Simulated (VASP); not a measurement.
Wanted: the native input for a VASP 6.6.1 run.

```yaml
Task: single point
Functional: r2SCAN
Potentials_or_basis: VASP PAW PBE potentials, release 64 (Ga_d, N)
Cutoff: 520 eV
k_mesh: 12 × 12 × 6
Occupations: gaussian, width 0.02 eV
Spin: no spin polarisation
Dipole_correction: no
Further_INCAR_settings: ALGO = Normal; EDIFF = 1e-07; NBANDS = 26
```

The system is GaN.

```xyz
4
Lattice="3.1997 0.0000 0.0000 -1.5999 2.7710 0.0000 0.0000 0.0000 5.2111" Properties=species:S:1:pos:R:3 pbc="T T T"
Ga    1.5999    0.9237    2.6008
Ga    0.0000    1.8474    5.2064
N     1.5999    0.9237    4.5644
N     0.0000    1.8474    1.9589
```

The input as run:

POSCAR

```
GaN
1.0
    3.1997059962      0.0000000000      0.0000000000
   -1.5998529981      2.7710266773      0.0000000000
    0.0000000000      0.0000000000      5.2110750500
Ga N
2 2
Direct
    0.6666666667      0.3333333333      0.4990966274
    0.3333333333      0.6666666667      0.9990966274
    0.6666666667      0.3333333333      0.8759033726
    0.3333333333      0.6666666667      0.3759033726
```

INCAR.step1

```
ALGO     = Normal         # electronic algorithm
EDIFF    = 1E-4           # SCF threshold, eV
ENCUT    = 520            # plane-wave cutoff, eV
GGA      = PE             # functional
ISMEAR   = 0              # smearing method
LASPH    = T              # aspherical terms in the spheres
LCHARG   = F              # write CHGCAR
LREAL    = F              # projectors in reciprocal space
LWAVE    = T              # write WAVECAR
NBANDS   = 26             # bands
NELM     = 60             # most SCF steps
PREC     = Accurate       # precision mode
SIGMA    = 0.02           # smearing width, eV
```

INCAR.step2

```
ALGO     = Normal         # electronic algorithm
EDIFF    = 1E-7           # SCF threshold, eV
ENCUT    = 520            # plane-wave cutoff, eV
ISIF     = 2              # what is computed and relaxed
ISMEAR   = 0              # smearing method
ISTART   = 1            
LASPH    = T              # aspherical terms in the spheres
LCHARG   = T              # write CHGCAR
LELF     = T              # ELF
LMIXTAU  = T            
LREAL    = F              # projectors in reciprocal space
LVHAR    = T            
LWAVE    = F              # write WAVECAR
METAGGA  = R2SCAN         # meta-GGA
NBANDS   = 26             # bands
NELM     = 60             # most SCF steps
PREC     = Accurate       # precision mode
SIGMA    = 0.02           # smearing width, eV
```

KPOINTS

```
k-points
0
Gamma
  12 12 6
```

Potentials or basis: VASP PAW PBE potentials, release 64 (Ga_d, N).

Launch:

```bash
$ cat potpaw_PBE.64/Ga_d/POTCAR potpaw_PBE.64/N/POTCAR > POTCAR
$ cp INCAR.step1 INCAR
$ mpirun -np 1 vasp_std > vasp.out
$ cp INCAR.step2 INCAR
$ mpirun -np 1 vasp_std > vasp.out
```

Results of the run:

```
Pressure               : -1.9 GPa
Largest force          : 0.005 eV/Å
Band gap on the k mesh : 2.23 eV
```

Caveat: the PAW data sets were made with another functional, which shifts forces and pressure a little.

It took 120 s on 1 thread of Intel(R) Xeon(R) 6975P-C (Granite Rapids) (shared host), peak memory 0.22 GiB.
